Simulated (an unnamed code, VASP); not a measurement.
## CaO: VASP beside the unnamed code

```
CELL_PARAMETERS angstrom
-0.01961 2.33995 2.33995
2.33995 -0.01961 2.33995
2.33995 2.33995 -0.01961
ATOMIC_POSITIONS crystal
Ca 0.00000 0.00000 0.00000
O 0.50000 0.50000 0.50000
```

Change from the starting cell: strained cell.

Alike in both runs: functional LDA; k mesh 9 × 9 × 9; occupations gaussian, width 0.02 eV; no spin polarisation.

The unnamed code relaxed the structure, and its values are those at the end. VASP's run is a single point on that final structure, the one shown.

```csv
,VASP,unnamed code
version,VASP 6.6.1,unnamed code
potentials or method,"VASP PAW LDA potentials, release 64 (Ca_sv, O)","scalar-relativistic, plane waves, PAW"
plane-wave cutoff (eV),600,420
valence electrons in the cell,16,16
```

|  | VASP | unnamed code | unnamed code less VASP |
| --- | --- | --- | --- |
| gap on the k mesh at the Fermi level (eV) | 3.45 | 3.48 | +0.029 |
| least direct gap on the mesh (eV) | 3.82 | 3.84 | +0.030 |
| pressure (GPa) | 1.6 | 0.6 | -0.91 |

The unnamed code warns that its potentials were made for another functional, while VASP's fit it. LDA's correlation is that of Perdew and Zunger in VASP and of Perdew and Wang (1992) in the unnamed code. The unnamed code's warnings: stress scf threshold loose.

Cost of the runs:

|  | VASP | unnamed code |
| --- | --- | --- |
| wall time | not given | 0.8 s |
| run on | 1 core | 4 threads |
| processor | Intel Xeon 8259CL | AMD EPYC 7R43 (Zen 3) |
| launch command | `mpirun -np 1 vasp_std > vasp.out` | `dft run input.yaml --threads 4 --pin off --max-ram 10240MiB --backend cpu --events-out ev --progress --plain --runs-dir out` |

Each time is that of a single run on a shared host, so it is rough. The unnamed code's time covers its whole relaxation. The unnamed code was a development build. These times show the scale of the cost.
